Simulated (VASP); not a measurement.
Input of a VASP 6.6.1 run:

File INCAR:

```
SYSTEM = CaBr
PREC = Accurate
ENCUT = 500
EDIFF = 1E-6
ISMEAR = -1
SIGMA = 0.05
LREAL = .False.
LASPH = .True.
NELM = 120
ALGO = Normal
ISIF = 2
LWAVE = .False.
LCHARG = .True.
GGA = PE
LELF = .True.
LVHAR = .True.
NBANDS = 16
GGA_COMPAT = .False.
```

KPOINTS

```
regular mesh
0
Gamma
  7 7 5
  0 0 0
```

POSCAR

```
CaBr
1.0
    3.9170223818      0.0195851119      0.0000000000
   -1.9415499865      3.3824483338      0.0000000000
    0.0000000000      0.0000000000      4.3410340000
Br Ca
1 1
Direct
    0.3333333333      0.6666666667      0.5000000000
    0.0000000000      0.0000000000      0.0000000000
```

Potentials or basis: VASP PAW PBE potentials, release 64 (Br, Ca_sv).

The run is started by

```sh
$ cat potpaw_PBE.64/Br/POTCAR potpaw_PBE.64/Ca_sv/POTCAR > POTCAR
$ mpirun -np 1 vasp_std > vasp.out
```

What does it give for the pressure?

0.4 GPa.

What does it give for the largest force?

0.003 eV/Å.

What does it give for the band gap on the k mesh?

Zero (an odd number of electrons rules out a gap without spin polarisation).

Stress tensor (GPa, compression positive):
```
 0.16 -0.16  0.00
-0.16  0.16  0.00
 0.00  0.00  0.80
```

Caveat: an odd number of electrons without spin polarisation forces a metal; a magnetic or distorted state may lie lower.

The PBE single point behind this (2 atoms in its input) took 55 s of wall time on one MPI rank of Intel Xeon 8481C. The host was shared with other jobs.
